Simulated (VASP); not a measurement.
# Ca4HF8 in VASP: single point with PBE+D3(BJ)

Aim: the single point of Ca4HF8 with PBE+D3(BJ).

Program: VASP 6.6.1. These are calculated values, not measurements. Logs are shortened: lines on timing, memory, paths and dates and some standing lists are left out, and cuts for length are marked.

### Step 1. The cell of the first run

The cell holds a slab with vacuum, 26 atoms: a = 7.735 Å, b = 5.469 Å, c = 24.551 Å, α = 90.00°, β = 90.00°, γ = 90.00°.

### Step 2. Single point, PBE+D3(BJ)

INCAR

```
SYSTEM = Ca4HF8
PREC = Accurate
ENCUT = 520
EDIFF = 1E-6
ISMEAR = 0
SIGMA = 0.05
LREAL = .FALSE.
LASPH = .TRUE.
NELM = 120
ALGO = Normal
ISIF = 2
LWAVE = .FALSE.
LCHARG = .FALSE.
LDIPOL = .TRUE.
IDIPOL = 3
DIPOL = 0.5 0.5 0.460
GGA = PE
IVDW = 12
NBANDS = 116
GGA_COMPAT = .FALSE.
NELMDL = -8
```

KPOINTS

```
Automatic mesh
0
G
  2 3 1
  0 0 0
```

POSCAR

```
Ca4HF8
1.0
    7.7347822766      0.0000000000      0.0000000000
    0.0000000000      5.4693169988      0.0000000000
    0.0000000000      0.0000000000     24.5510867075
Ca F H
8 16 2
Direct
    0.2500000000      0.5000000000      0.3258511566
    0.7500000000      0.5000000000      0.3258511566
    0.5000000000      0.0000000000      0.4046132738
    0.0000000000      0.0000000000      0.4046132738
    0.7499951987      0.5000723086      0.4871571642
    0.2501202692      0.4995650825      0.4872414782
    0.0003404884     -0.0007409382      0.5562214132
    0.4994603635     -0.0004218303      0.5568348016
    0.5000000000      0.7500000000      0.3258511566
    0.0000000000      0.7500000000      0.3258511566
    0.5000000000      0.2500000000      0.3258511566
    0.0000000000      0.2500000000      0.3258511566
    0.7500000000      0.2500000000      0.4046132738
    0.2500000000      0.2500000000      0.4046132738
    0.7500000000      0.7500000000      0.4046132738
    0.2500000000      0.7500000000      0.4046132738
    0.0002007928      0.7481036050      0.4833599616
    0.4998094890      0.7484969230      0.4834792162
   -0.0001698008      0.2507946091      0.4831579269
    0.5003723308      0.2508922662      0.4836713111
    0.2484796756      0.2376525808      0.5632860910
    0.7522749855      0.2389827988      0.5636330250
    0.2500129744      0.7608074694      0.5638941183
    0.7498051831      0.7616265261      0.5637617803
    0.5847155848      0.2583595691      0.6465264559
    0.4994336562      0.2272683950      0.6598685397
```

Potentials or basis: VASP PAW PBE potentials, release 64 (Ca_sv, F, H).

The run is started by

```console
$ cat potpaw_PBE.64/Ca_sv/POTCAR potpaw_PBE.64/F/POTCAR potpaw_PBE.64/H/POTCAR > POTCAR
$ mpirun -np 1 vasp_std > vasp.out
```

OUTCAR:

```text
SYSTEM = Ca4HF8
   PREC = Accurate
   ENCUT = 520
   EDIFF = 1E-6
   ISMEAR = 0
   LREAL = .FALSE.
   LASPH = .TRUE.
   NELM = 120
   ISIF = 2
   GGA = PE
   IVDW = 12
   NELMDL = -8
 IVDW          = 12

 ion  position               nearest neighbor table
   1  0.250  0.500  0.326-  14 2.37  16 2.37  11 2.37  12 2.37   9 2.37  10 2.37
   2  0.750  0.500  0.326-  13 2.37  15 2.37  11 2.37  12 2.37   9 2.37  10 2.37
   3  0.500  0.000  0.405-   9 2.37  11 2.37  13 2.37  14 2.37  15 2.37  16 2.37  18 2.38  20 2.38

   4  0.000  0.000  0.405-  19 2.37  12 2.37  10 2.37  14 2.37  15 2.37  16 2.37  13 2.37  17 2.37

   5  0.750  0.500  0.487-  22 2.36  24 2.36  20 2.36  17 2.37  18 2.37  19 2.37  15 2.44  13 2.44

   6  0.250  0.500  0.487-  21 2.35  23 2.36  18 2.36  17 2.37  20 2.37  19 2.37  14 2.45  16 2.45

   7  0.000  0.999  0.556-  17 2.26  19 2.26  21 2.33  22 2.33  23 2.34  24 2.34
   8  0.499  1.000  0.557-  20 2.26  18 2.26  23 2.34  24 2.34  21 2.34  22 2.36
   9  0.500  0.750  0.326-   3 2.37   2 2.37   1 2.37
  10  0.000  0.750  0.326-   4 2.37   2 2.37   1 2.37
  11  0.500  0.250  0.326-   3 2.37   2 2.37   1 2.37
  12  0.000  0.250  0.326-   4 2.37   2 2.37   1 2.37
  13  0.750  0.250  0.405-   2 2.37   3 2.37   4 2.37   5 2.44
  14  0.250  0.250  0.405-   1 2.37   3 2.37   4 2.37   6 2.45
  15  0.750  0.750  0.405-   2 2.37   3 2.37   4 2.37   5 2.44
  16  0.250  0.750  0.405-   1 2.37   3 2.37   4 2.37   6 2.45
  17  0.000  0.748  0.483-   7 2.26   6 2.37   5 2.37   4 2.37
  18  0.500  0.748  0.483-   8 2.26   6 2.36   5 2.37   3 2.38
  19  1.000  0.251  0.483-   7 2.26   4 2.37   5 2.37   6 2.37
  20  0.500  0.251  0.484-   8 2.26   5 2.36   6 2.37   3 2.38
  21  0.248  0.238  0.563-   7 2.33   8 2.34   6 2.35
  22  0.752  0.239  0.564-   7 2.33   5 2.36   8 2.36
  23  0.250  0.761  0.564-   8 2.34   7 2.34   6 2.36
  24  0.750  0.762  0.564-   8 2.34   7 2.34   5 2.36
  25  0.585  0.258  0.647-  26 0.76
  26  0.499  0.227  0.660-  25 0.76

  LATTYP: Found a simple orthorhombic cell.
 ALAT       =     5.4693169988
 B/A-ratio  =     1.4142135624
 C/A-ratio  =     4.4888761637

  Lattice vectors:

 A1 = (   0.0000000000,  -5.4693169988,   0.0000000000)
 A2 = (   7.7347822766,   0.0000000000,   0.0000000000)
 A3 = (   0.0000000000,   0.0000000000,  24.5510867075)

Analysis of symmetry for initial positions (statically):
=====================================================================
 Subroutine PRICEL returns:
 Original cell was already a primitive cell.

 Routine SETGRP: Setting up the symmetry group for a
 simple orthorhombic supercell.

 Subroutine GETGRP returns: Found  1 space group operations
 (whereof  1 operations were pure point group operations)
 out of a pool of  8 trial point group operations.

The static configuration has the point symmetry C_1 .

Analysis of symmetry for dynamics (positions and initial velocities):
=====================================================================
 Subroutine PRICEL returns:
 Original cell was already a primitive cell.

 Routine SETGRP: Setting up the symmetry group for a
 simple orthorhombic supercell.

 Subroutine GETGRP returns: Found  1 space group operations
 (whereof  1 operations were pure point group operations)
 out of a pool of  8 trial point group operations.

The dynamic configuration has the point symmetry C_1 .

 Subroutine INISYM returns: Found  1 space group operations
 (whereof  1 operations are pure point group operations),
 and found     1 'primitive' translations

----------------------------------------------------------------------------------------

                                     Primitive cell

  volume of cell :    1038.6086

  direct lattice vectors                    reciprocal lattice vectors
     7.734782277  0.000000000  0.000000000     0.129286121  0.000000000  0.000000000
     0.000000000  5.469316999  0.000000000     0.000000000  0.182838186  0.000000000
     0.000000000  0.000000000 24.551086708     0.000000000  0.000000000  0.040731395

  length of vectors
     7.734782277  5.469316999 24.551086708     0.129286121  0.182838186  0.040731395

  position of ions in fractional coordinates (direct lattice)
     0.250000000  0.500000000  0.325851157
     0.750000000  0.500000000  0.325851157
     0.500000000  0.000000000  0.404613274
     0.000000000  0.000000000  0.404613274
     0.749995199  0.500072309  0.487157164
     0.250120269  0.499565082  0.487241478
[... 18 lines left out ...]
     0.584715585  0.258359569  0.646526456
     0.499433656  0.227268395  0.659868540

  ion indices of the primitive-cell ions
   primitive index   ion index
                 1           1
                 2           2
                 3           3
                 4           4
                 5           5
                 6           6
[... 18 lines left out ...]
                25          25
                26          26

----------------------------------------------------------------------------------------

 KPOINTS: Automatic mesh

Automatic generation of k-mesh.
 Grid dimensions read from file:
 generate k-points for:    2    3    1

 Generating k-lattice:

  Cartesian coordinates                     Fractional coordinates (reciprocal lattice)
     0.064643061  0.000000000  0.000000000     0.500000000  0.000000000  0.000000000
     0.000000000  0.060946062  0.000000000     0.000000000  0.333333333  0.000000000
     0.000000000  0.000000000  0.040731395     0.000000000  0.000000000  1.000000000

  Length of vectors
     0.064643061  0.060946062  0.040731395

  Shift w.r.t. Gamma in fractional coordinates (k-lattice)
     0.000000000  0.000000000  0.000000000

 Subroutine IBZKPT returns following result:
 ===========================================

 Found      4 irreducible k-points:

 Following reciprocal coordinates:
            Coordinates               Weight
  0.000000  0.000000  0.000000      1.000000
  0.500000  0.000000  0.000000      1.000000
  0.000000  0.333333  0.000000      2.000000
  0.500000  0.333333  0.000000      2.000000
   k-points           NKPTS =      4   k-points in BZ     NKDIM =      4   number of bands    NBANDS=    116
   number of dos      NEDOS =    301   number of ions     NIONS =     26
   total plane-waves  NPLWV = 483840
   dimension x,y,z NGX =    60 NGY =   42 NGZ =  192
   dimension x,y,z NGXF=   120 NGYF=   84 NGZF=  384
   ions per type =               8  16   2
   NGX,Y,Z   is equivalent  to a cutoff of  12.90, 12.77, 13.00 a.u.
   NGXF,Y,Z  is equivalent  to a cutoff of  25.79, 25.53, 26.00 a.u.
 SYSTEM =  Ca4HF8
   PREC   = accura    normal or accurate (medium, high low for compatibility)
   ISTART =      0    job   : 0-new  1-cont  2-samecut
   ICHARG =      2    charge: 1-file 2-atom 10-const
   ISPIN  =      1    spin polarized calculation?
   LNONCOLLINEAR =      F non collinear calculations
   LSORBIT =      F    spin-orbit coupling
   LASPH  =      T    aspherical Exc in radial PAW
   ENCUT  =  520.0 eV  38.22 Ry    6.18 a.u.  14.38 10.17 45.65*2*pi/ulx,y,z
   NELM   =    120;   NELMIN=  2; NELMDL= -8     # of ELM steps
   EDIFF  = 0.1E-05   stopping-criterion for ELM
   LREAL  =      F    real-space projection
   EDIFFG = 0.1E-04   stopping-criterion for IOM
   NSW    =      0    number of steps for IOM
   IBRION =     -1    ionic relax: 0-MD 1-quasi-New 2-CG
   NFREE  =      0    steps in history (QN), initial steepest desc. (CG)
   ISIF   =      2    stress and relaxation
   ISYM   =      2    0-nonsym 1-usesym 2-fastsym
   POTIM  = 0.5000    time-step for ionic-motion
   TEBEG  =    0.0;   TEEND  =   0.0 temperature during run
   PSTRESS=    0.0 pullay stress
   NELECT =     194.0000    total number of electrons
   NUPDOWN=      -1.0000    fix difference up-down
   EMIN   =  10.00;   EMAX   =-10.00  energy-range for DOS
   EFERMI =   0.00;   METHOD = LEGACY
   ISMEAR =     0;   SIGMA  =   0.05  broadening in eV -4-tet -1-fermi 0-gaus
   EFERMI_NEDOS =   21; number of points for ismear=-14 and -15
   IALGO  =     38    algorithm
   IMIX   =      4    mixing-type and parameters
     AMIX     =   0.40;   BMIX     =  1.00
     AMIX_MAG =   1.60;   BMIX_MAG =  1.00
  volume/ion in A,a.u.               =      39.95       269.57
  Fermi-wavevector in a.u.,A,eV,Ry     =   0.935818  1.768440 11.915377  0.875756
  Thomas-Fermi vector in A             =   2.062764
   LORBIT       =      0    0 simple, 1 ext, 2 COOP (PROOUT), +10 PAW based schemes
   GGA     = PE    functional components
   LHFCALC =     F    Hartree Fock is set to
   AEXX    =    0.0000 exact exchange contribution
   IVDW    =    12    specifies the selected vdW correction
   LEPSILON=     F    determine dielectric tensor
   LRPA    =     F    only Hartree local field effects (RPA)
 non-spin polarized calculation
 Gauss-broadening in eV      SIGMA  =   0.05
  energy-cutoff  :      520.00
  volume of cell :     1038.61
 maximum number of plane-waves:     27976
 NGX is ok and might be reduce to    60

 dipolmoment           0.000000      0.000000     -0.000107 electrons x Angstroem

 number of electron     194.0000045 magnetization

 dipolmoment           0.000000      0.000000      0.165710 electrons x Angstroem

 Free energy of the ion-electron system (eV)
  ---------------------------------------------------
  ext. energy  EPLUGINS =         0.00000000
  ---------------------------------------------------
  free energy    TOTEN  =      -142.10610944 eV

  energy without entropy =     -142.10610944  energy(sigma->0) =     -142.10610944

 E-fermi :  -4.1673     XC(G=0):  -3.6581

 val. band max:       -4.4262453576   @ k =   0.0000   0.0000   0.0000
 cond. band min:       0.5666609792   @ k =   0.0000   0.0000   0.0000
 fundamental gap:      4.9929063369
 Fermi energy:        -4.1672709917

 k-point     1 :       0.0000    0.0000    0.0000
  band No.  band energies     occupation
      1     -41.8831      2.00000
      2     -41.8733      2.00000
      3     -41.4652      2.00000
      4     -41.4512      2.00000
      5     -41.1512      2.00000
      6     -41.1386      2.00000
[... 101 lines left out ...]
    108       3.1095      0.00000
    109       3.2402      0.00000

 k-point     2 :       0.5000    0.0000    0.0000
  band No.  band energies     occupation
      1     -41.8788      2.00000
      2     -41.8777      2.00000
      3     -41.4620      2.00000
      4     -41.4544      2.00000
      5     -41.1483      2.00000
      6     -41.1416      2.00000
[... 101 lines left out ...]
    108       3.1697      0.00000
    109       3.1868      0.00000

 k-point     3 :       0.0000    0.3333    0.0000
  band No.  band energies     occupation
      1     -41.8830      2.00000
      2     -41.8733      2.00000
      3     -41.4647      2.00000
      4     -41.4511      2.00000
      5     -41.1515      2.00000
      6     -41.1386      2.00000
[... 101 lines left out ...]
    108       3.3314      0.00000
    109       3.3809      0.00000

 k-point     4 :       0.5000    0.3333    0.0000
  band No.  band energies     occupation
      1     -41.8787      2.00000
      2     -41.8776      2.00000
      3     -41.4617      2.00000
      4     -41.4541      2.00000
      5     -41.1484      2.00000
      6     -41.1417      2.00000
[... 101 lines left out ...]
    108       3.2841      0.00000
    109       3.3140      0.00000
 [bands above 109 left out]

------------------------ aborting loop because EDIFF is reached ----------------------------------------

 vacuum level on the upper side and lower side of the slab       (xc-potential included)         0.212        -0.475

 Edisp (eV)   -2.71317

 E8    (eV) :    -1.1594

  FORCE on cell =-STRESS in cart. coord.  units (eV):
  Direction    XX          YY          ZZ          XY          YZ          ZX
  --------------------------------------------------------------------------------------
  -------------------------------------------------------------------------------------
  Total     -10.59614     0.16385    -1.86903    -0.00974     0.02410    -0.00018
  in kB     -16.34581     0.25276    -2.88320    -0.01503     0.03717    -0.00028
  external pressure =       -6.33 kB  Pullay stress =        0.00 kB

 VOLUME and BASIS-vectors are now :
 -----------------------------------------------------------------------------
  energy-cutoff  :      520.00
  volume of cell :     1038.61
      direct lattice vectors                 reciprocal lattice vectors
     7.734782277  0.000000000  0.000000000     0.129286121  0.000000000  0.000000000
     0.000000000  5.469316999  0.000000000     0.000000000  0.182838186  0.000000000
     0.000000000  0.000000000 24.551086708     0.000000000  0.000000000  0.040731395

 POSITION                                       TOTAL-FORCE (eV/Angst)
 -----------------------------------------------------------------------------------
      1.93370      2.73466      8.00000        -0.001729      0.001335      1.303833
      5.80109      2.73466      8.00000         0.001711     -0.000682      1.301324
      3.86739      0.00000      9.93370        -0.001621     -0.001871     -0.611539
      0.00000      0.00000      9.93370         0.002390     -0.002607     -0.638162
      5.80105      2.73505     11.96024         0.001457     -0.001142     -0.006665
      1.93463      2.73228     11.96231        -0.001280     -0.001042     -0.009710
[... 18 lines left out ...]
      4.52265      1.41305     15.87293        -0.024864     -0.000119      0.014452
      3.86301      1.24300     16.20049         0.025363      0.004510     -0.016602
 -----------------------------------------------------------------------------------
    total drift:                               -0.000226     -0.000777     -0.001607

  FREE ENERGIE OF THE ION-ELECTRON SYSTEM (eV)
  ---------------------------------------------------
  free  energy   TOTEN  =      -144.8192833595 eV

  energy  without entropy=     -144.8192833595  energy(sigma->0) =     -144.81928336

 vacuum level on the upper side and lower side of the slab         2.086         1.384
```

It took 22 min on 1 thread of Oxide Virtual Turin-like, shared host; peak memory 1.1 GiB.

What came out:

```
Free energy                : -144.8193 eV
Largest force              : 1.304 eV/Å
Band gap on the k mesh     : 4.99 eV
Dispersion energy per atom : -0.104 eV
```

Forces in eV/Å, atoms in the order of the input:
```
Ca  -0.002  0.001  1.304
Ca   0.002 -0.001  1.301
Ca  -0.002 -0.002 -0.612
Ca   0.002 -0.003 -0.638
Ca   0.001 -0.001 -0.007
Ca  -0.001 -0.001 -0.010
Ca  -0.002 -0.001  0.068
Ca   0.000  0.000  0.066
F    0.001 -0.535 -0.425
F   -0.001 -0.537 -0.428
F    0.000  0.535 -0.426
F    0.000  0.536 -0.427
F   -0.011  0.161  0.049
F    0.013  0.159  0.055
F   -0.002 -0.159  0.056
F    0.003 -0.159  0.051
F   -0.003 -0.010 -0.015
F    0.002 -0.007 -0.012
F    0.000  0.010 -0.014
F    0.001  0.008 -0.013
F    0.003  0.012  0.021
F   -0.005  0.012  0.019
F    0.002 -0.013  0.019
F   -0.001 -0.011  0.020
H   -0.025  0.000  0.014
H    0.025  0.005 -0.017
```

Levels at points of the mesh, in eV from the valence-band top:
| k point | band 93 | band 94 | band 95 | band 96 | band 97 | band 98 | band 99 | band 100 | band 101 | band 102 |
| --- | --- | --- | --- | --- | --- | --- | --- | --- | --- | --- |
| (0.00, 0.00, 0.00) | -0.58 | -0.15 | -0.09 | -0.05 | 0.00 | 4.99 | 5.93 | 6.27 | 6.68 | 6.83 |
| (0.50, 0.00, 0.00) | -0.60 | -0.09 | -0.08 | -0.04 | -0.04 | 5.57 | 5.57 | 5.97 | 6.79 | 6.90 |
